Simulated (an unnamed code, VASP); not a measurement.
**One calculation of Hf8CO, two programs**

Contents of INCAR:

```
SYSTEM = Hf8CO
PREC = Accurate
ENCUT = 520
EDIFF = 1E-6
ISMEAR = 0
SIGMA = 0.1
LREAL = .FALSE.
LASPH = .TRUE.
NELM = 100
ALGO = Normal
ISIF = 2
LWAVE = .FALSE.
LCHARG = .FALSE.
LDIPOL = .TRUE.
IDIPOL = 3
DIPOL = 0.5 0.5 0.311
GGA = PE
IVDW = 12
NBANDS = 56
```

The input KPOINTS:

```
regular mesh
0
G
  4 6 1
  0 0 0
```

File POSCAR:

```
Hf8CO
1.0
    6.3423521406      0.0000000000      0.0000000000
    0.0000000000      5.0167614026      0.0000000000
    0.0000000000      0.0000000000     22.2165201410
Hf O C
8 1 1
Direct
    0.0000000000      0.7500000000      0.1800461987
    0.5000000000      0.7500000000      0.1800461987
    0.2500000000      0.2500000000      0.2212515573
    0.7500000000      0.2500000000      0.2212515573
    0.2500000000      0.7500000000      0.2958148764
    0.7500000000      0.7500000000      0.2958148764
    0.0000000000      0.2500000000      0.3360796422
    0.5000000000      0.2500000000      0.3360796422
    0.1250000000      0.5000000000      0.4981212211
    0.1250000000      0.5000000000      0.5498845032
```

Input for the unnamed code:

```yaml
crystal:
  lattice:
    - [6.3423521406, 0.0, 0.0]
    - [0.0, 5.0167614026, 0.0]
    - [0.0, 0.0, 22.216520141]
  atoms:
    - { symbol: Hf, position: [0.0, 0.75, 0.1800461987] }
    - { symbol: Hf, position: [0.5, 0.75, 0.1800461987] }
    - { symbol: Hf, position: [0.25, 0.25, 0.2212515573] }
    - { symbol: Hf, position: [0.75, 0.25, 0.2212515573] }
    - { symbol: Hf, position: [0.25, 0.75, 0.2958148764] }
    - { symbol: Hf, position: [0.75, 0.75, 0.2958148764] }
    - { symbol: Hf, position: [0.0, 0.25, 0.3360796422] }
    - { symbol: Hf, position: [0.5, 0.25, 0.3360796422] }
    - { symbol: O, position: [0.125, 0.5, 0.4981212211] }
    - { symbol: C, position: [0.125, 0.5, 0.5498845032] }
basis:
  ecutwfc: 420
kpoints:
  mp_grid: { grid: [4, 6, 1] }
hamiltonian:
  xc: pbe
  dispersion: d3bj
scf:
  occupations: { method: gaussian, width: 0.1 }
output:
  forces: true
  eigenvalues: true
efield:
  axis: 3
  dipole_correction: true
  ramp_width: 0.04
```

Alike in both runs: task single point; functional PBE; dispersion D3(BJ); k mesh 4 × 6 × 1; occupations gaussian, width 0.1 eV; no spin polarisation.

```csv
,VASP,unnamed code
version,VASP 6.6.1,unnamed code
potentials or method,"VASP PAW PBE potentials, release 64 (Hf_pv, O, C)","scalar-relativistic, plane waves, PAW"
plane-wave cutoff (eV),520,420
valence electrons in the cell,90,218
```

```tsv
	VASP	unnamed code	unnamed code less VASP
gap on the k mesh at the Fermi level (eV)	none	none	-
rms of the force components (eV/Å)	0.183	0.397	+0.2147
```

Atom by atom the forces differ by 0.220 eV/Å (rms over components). A gap of «none» marks a metal or a gap that the smearing closes. One of these differences is far larger than is usual between the two programs; its cause wasn't traced. VASP's potentials hold 90 valence electrons a cell and the unnamed code's 218, so a difference there can come from the potentials and not from the codes.

Neither program's run includes spin-orbit coupling. Noted on VASP's run: the standard files for N, O and F lose accuracy on very short bonds.

Run times:

|  | unnamed code | VASP |
| --- | --- | --- |
| wall time | 40 s | not given |
| run on | 4 threads | 1 core |
| processor | Arm Neoverse V1 | Intel Xeon Platinum 8259CL (Skylake/Cascade Lake) |
| launch command | `dft run input.yaml --threads 4 --pin off --max-ram 12288MiB --backend cpu --events-out ev --progress --plain --runs-dir out` | `mpirun -np 1 vasp_std > vasp.out` |

Each time is that of a single run on a host shared with other jobs, which can slow it. A run may also have computed things that aren't shown. The unnamed code was a development build.
